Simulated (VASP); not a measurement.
# MgS (R-3m) in VASP: notebook

MgS is run at these levels: PBEsol; tasks: single point, relaxation of the atoms.

Everything below comes from runs of VASP 6.6.1. Logs are shortened: lines on timing, memory, paths and dates and some standing lists are left out, and cuts for length are marked.

## 1. The cell of the first run

It takes space group R-3m (No. 166, trigonal). Conventional cell: a = 3.674 Å, b = 3.674 Å, c = 8.886 Å, α = 90.00°, β = 90.00°, γ = 120.00°. Mg (site symmetry -3m) has 6 S at 2.59 Å within 3.4 Å. S (site symmetry -3m) has 6 Mg at 2.59 Å within 3.4 Å.

## 2. Single point, PBEsol (strained cell)

File INCAR:

```
  PREC = Accurate
  ENCUT = 600
  EDIFF = 1E-6
  ISMEAR = 0
  SIGMA = 0.02
  LREAL = F
  LASPH = T
  NELM = 120
  ALGO = Normal
  ISIF = 2
  LWAVE = F
  LCHARG = T
  GGA = PS
  LELF = T
  LVHAR = T
  NBANDS = 11
  GGA_COMPAT = F
```

File KPOINTS:

```
regular mesh
0
Gamma
  6 6 6
```

File POSCAR:

```
MgS
1.0
   -0.0215934170      2.5760946497      2.5760946497
    2.5760946497     -0.0215934170      2.5760946497
    2.5760946497      2.5760946497     -0.0215934170
Mg S
1 1
Direct
    0.0000000000      0.0000000000      0.0000000000
    0.5000000000      0.5000000000      0.5000000000
```

Potentials or basis: VASP PAW PBE potentials, release 64 (Mg, S).

Started as:

```sh
$ cat potpaw_PBE.64/Mg/POTCAR potpaw_PBE.64/S/POTCAR > POTCAR
$ mpirun -np 1 vasp_std > vasp.out
```

OUTCAR:

```text
PREC = Accurate
   ENCUT = 600
   EDIFF = 1E-6
   ISMEAR = 0
   LREAL = F
   LASPH = T
   NELM = 120
   ISIF = 2
   GGA = PS

 ion  position               nearest neighbor table
   1  0.000  0.000  0.000-   2 2.59   2 2.59   2 2.59   2 2.59   2 2.59   2 2.59
   2  0.500  0.500  0.500-   1 2.59   1 2.59   1 2.59   1 2.59   1 2.59   1 2.59

  LATTYP: Found a trigonal (rhomboedric) cell.
 ALAT       =     3.6432119845
 COS(alpha) =     0.4916005000

  Lattice vectors:

 A1 = (  -0.0215934170,   2.5760946497,   2.5760946497)
 A2 = (   2.5760946497,  -0.0215934170,   2.5760946497)
 A3 = (   2.5760946497,   2.5760946497,  -0.0215934170)

Analysis of symmetry for initial positions (statically):
=====================================================================
 Subroutine PRICEL returns:
 Original cell was already a primitive cell.

 Routine SETGRP: Setting up the symmetry group for a
 trigonal (rhombohedral) supercell.

 Subroutine GETGRP returns: Found 12 space group operations
 (whereof 12 operations were pure point group operations)
 out of a pool of 12 trial point group operations.

The static configuration has the point symmetry D_3d.

Analysis of symmetry for dynamics (positions and initial velocities):
=====================================================================
 Subroutine PRICEL returns:
 Original cell was already a primitive cell.

 Routine SETGRP: Setting up the symmetry group for a
 trigonal (rhombohedral) supercell.

 Subroutine GETGRP returns: Found 12 space group operations
 (whereof 12 operations were pure point group operations)
 out of a pool of 12 trial point group operations.

The dynamic configuration has the point symmetry D_3d.

 Subroutine INISYM returns: Found 12 space group operations
 (whereof 12 operations are pure point group operations),
 and found     1 'primitive' translations

----------------------------------------------------------------------------------------

                                     Primitive cell

  volume of cell :      34.6212

  direct lattice vectors                    reciprocal lattice vectors
    -0.021593417  2.576094650  2.576094650    -0.191668749  0.193288942  0.193288942
     2.576094650 -0.021593417  2.576094650     0.193288942 -0.191668749  0.193288942
     2.576094650  2.576094650 -0.021593417     0.193288942  0.193288942 -0.191668749

  length of vectors
[... 90 lines left out ...]
   POTIM  = 0.5000    time-step for ionic-motion
   TEBEG  =    0.0;   TEEND  =   0.0 temperature during run
   PSTRESS=    0.0 pullay stress
   NELECT =       8.0000    total number of electrons
   NUPDOWN=      -1.0000    fix difference up-down
   EMIN   =  10.00;   EMAX   =-10.00  energy-range for DOS
   EFERMI =   0.00;   METHOD = LEGACY
   ISMEAR =     0;   SIGMA  =   0.02  broadening in eV -4-tet -1-fermi 0-gaus
   EFERMI_NEDOS =   21; number of points for ismear=-14 and -15
   IALGO  =     38    algorithm
   IMIX   =      4    mixing-type and parameters
     AMIX     =   0.40;   BMIX     =  1.00
     AMIX_MAG =   1.60;   BMIX_MAG =  1.00
  volume/ion in A,a.u.               =      17.31       116.82
  Fermi-wavevector in a.u.,A,eV,Ry     =   1.004595  1.898409 13.731143  1.009211
  Thomas-Fermi vector in A             =   2.137221
   LORBIT       =      0    0 simple, 1 ext, 2 COOP (PROOUT), +10 PAW based schemes
   GGA     = PS    functional components
   LHFCALC =     F    Hartree Fock is set to
   AEXX    =    0.0000 exact exchange contribution
   IVDW    =     0    specifies the selected vdW correction
   LEPSILON=     F    determine dielectric tensor
   LRPA    =     F    only Hartree local field effects (RPA)
 non-spin polarized calculation
 Gauss-broadening in eV      SIGMA  =   0.02
  energy-cutoff  :      600.00
  volume of cell :       34.62
 maximum number of plane-waves:      1175
 NGX is ok and might be reduce to    30

 number of electron       8.0000000 magnetization

 Free energy of the ion-electron system (eV)
  ---------------------------------------------------
  ext. energy  EPLUGINS =         0.00000000
  ---------------------------------------------------
  free energy    TOTEN  =        -9.07120361 eV

  energy without entropy =       -9.07120361  energy(sigma->0) =       -9.07120361

 E-fermi :   4.0623     XC(G=0):  -9.9071

 val. band max:        3.9093436122   @ k =   0.0000   0.0000   0.0000
 cond. band min:       6.5665379617   @ k =   0.5000   0.5000  -0.0000
 fundamental gap:      2.6571943494
 Fermi energy:         4.0622805879

 k-point     1 :       0.0000    0.0000    0.0000
  band No.  band energies     occupation
      1      -8.9500      2.00000
      2       3.7947      2.00000
      3       3.7947      2.00000
      4       3.9093      2.00000
      5       7.5557      0.00000
      6      11.6018      0.00000
      7      11.6018      0.00000
      8      11.8225      0.00000
      9      14.1620      0.00000
     10      14.1620      0.00000
     11      16.1608      0.00000
[... 309 lines left out ...]
 k-point    24 :      -0.3333    0.5000    0.1667
  band No.  band energies     occupation
      1      -7.1504      2.00000
      2      -0.0658      2.00000
      3       1.1409      2.00000
      4       1.5415      2.00000
      5       8.2369      0.00000
      6       9.9193      0.00000
      7      12.9812      0.00000
      8      13.6127      0.00000
      9      17.6866      0.00000
     10      18.9215      0.00000
     11      19.3508      0.00000

 [... further k-points ...]

------------------------ aborting loop because EDIFF is reached ----------------------------------------

  FORCE on cell =-STRESS in cart. coord.  units (eV):
  Direction    XX          YY          ZZ          XY          YZ          ZX
  --------------------------------------------------------------------------------------
  -------------------------------------------------------------------------------------
  Total        0.0472838      0.0472838      0.0472838      0.0971957      0.0971957      0.0971957
  in kB        2.1881717      2.1881717      2.1881717      4.4979602      4.4979602      4.4979602
  external PRESSURE =       2.1881717 kB  Pullay stress =       0.0000000 kB

 VOLUME and BASIS-vectors are now :
 -----------------------------------------------------------------------------
  energy-cutoff  :      600.00
  volume of cell :       34.62
      direct lattice vectors                 reciprocal lattice vectors
    -0.021593417  2.576094650  2.576094650    -0.191668749  0.193288942  0.193288942
     2.576094650 -0.021593417  2.576094650     0.193288942 -0.191668749  0.193288942
     2.576094650  2.576094650 -0.021593417     0.193288942  0.193288942 -0.191668749

 POSITION                                       TOTAL-FORCE (eV/Angst)
 -----------------------------------------------------------------------------------
      0.00000      0.00000      0.00000        -0.000000      0.000000     -0.000000
      2.56530      2.56530      2.56530         0.000000     -0.000000      0.000000
 -----------------------------------------------------------------------------------
    total drift:                               -0.000000     -0.000000      0.000000

  FREE ENERGIE OF THE ION-ELECTRON SYSTEM (eV)
  ---------------------------------------------------
  free  energy   TOTEN  =        -9.0712036061 eV

  energy  without entropy=       -9.0712036061  energy(sigma->0) =       -9.07120361
```

OSZICAR:

```text
N       E                     dE             d eps       ncg     rms          rms(c)
DAV:   1     0.222561684774E+02    0.22256E+02   -0.38510E+03   736   0.662E+02
DAV:   2    -0.790264826254E+01   -0.30159E+02   -0.28293E+02   888   0.106E+02
DAV:   3    -0.942889279748E+01   -0.15262E+01   -0.15225E+01   888   0.241E+01
DAV:   4    -0.943814003367E+01   -0.92472E-02   -0.92466E-02   836   0.219E+00
DAV:   5    -0.943821219537E+01   -0.72162E-04   -0.72161E-04   865   0.197E-01    0.417E+00
DAV:   6    -0.911509690031E+01    0.32312E+00   -0.66926E-01   773   0.321E+00    0.315E+00
DAV:   7    -0.907395248003E+01    0.41144E-01   -0.18313E-01   827   0.182E+00    0.195E+00
DAV:   8    -0.907142127774E+01    0.25312E-02   -0.10086E-02   776   0.582E-01    0.752E-01
DAV:   9    -0.907121217407E+01    0.20910E-03   -0.48118E-04   837   0.124E-01    0.321E-01
DAV:  10    -0.907120353670E+01    0.86374E-05   -0.15094E-04   812   0.547E-02    0.752E-03
DAV:  11    -0.907120360612E+01   -0.69420E-07   -0.22275E-06   809   0.872E-03
   1 F= -.90712036E+01 E0= -.90712036E+01  d E =-.210347E-29
```

Wall time 11 s (1 thread of Intel Xeon 8481C, shared host); peak memory 0.17 GiB.

Results:

| Quantity | Value |
| --- | --- |
| Free energy | -9.0712 eV |
| Pressure | 0.2 GPa |
| Band gap on the k mesh | 2.66 eV (least direct gap 3.65 eV) |

Caveat: the cell differs from its parent crystal (strained cell); the PAW data sets were made with another functional, which shifts forces and pressure a little.

## 3. Single point, PBEsol (strained cell)

File INCAR:

```
SYSTEM = MgS
PREC = Accurate
ENCUT = 600
EDIFF = 1E-6
ISMEAR = 0
SIGMA = 0.02
LREAL = .False.
LASPH = .True.
NELM = 120
ALGO = Normal
ISIF = 2
LWAVE = .False.
LCHARG = .True.
GGA = PS
LELF = .True.
LVHAR = .True.
NBANDS = 11
GGA_COMPAT = .False.
```

File KPOINTS:

```
Automatic mesh
0
Gamma
  6 6 6
  0 0 0
```

File POSCAR:

```
MgS
1.0
   -0.0209863181      2.5757911003      2.5757911003
    2.5757911003     -0.0209863181      2.5757911003
    2.5757911003      2.5757911003     -0.0209863181
Mg S
1 1
Direct
    0.0000000000      0.0000000000      0.0000000000
    0.5000000000      0.5000000000      0.5000000000
```

Potentials or basis: VASP PAW PBE potentials, release 64 (Mg, S).

Started as:

```sh
$ cat potpaw_PBE.64/Mg/POTCAR potpaw_PBE.64/S/POTCAR > POTCAR
$ mpirun -np 1 vasp_std > vasp.out
```

It took 9.5 s on 1 thread of Intel Xeon (Emerald Rapids), shared host; peak memory 0.17 GiB.

The run converged. Its results:

- Free energy: -9.0712 eV
- Pressure: 0.3 GPa
- Band gap on the k mesh: 2.66 eV (least direct gap 3.65 eV)

Stress tensor (GPa, compression positive):
```
0.28 0.44 0.44
0.44 0.28 0.44
0.44 0.44 0.28
```

Levels at points of the mesh, in eV from the valence-band top:
| k point | band 2 | band 3 | band 4 | band 5 | band 6 | band 7 |
| --- | --- | --- | --- | --- | --- | --- |
| (0.00, 0.00, 0.00) | -0.11 | -0.11 | 0.00 | 3.65 | 7.70 | 7.70 |
| (0.50, 0.00, 0.00) | -5.08 | -0.71 | -0.64 | 4.38 | 6.75 | 6.86 |
| (0.50, 0.50, 0.00) | -4.43 | -1.88 | -1.77 | 2.66 | 4.11 | 11.96 |
| (0.50, 0.50, 0.50) | -5.03 | -0.75 | -0.75 | 4.26 | 6.67 | 6.67 |

Caveat: the cell differs from its parent crystal (strained cell); the PAW data sets were made with another functional, which shifts forces and pressure a little. A k mesh can miss the band edges.

(Part 1 of 2 ends here.)
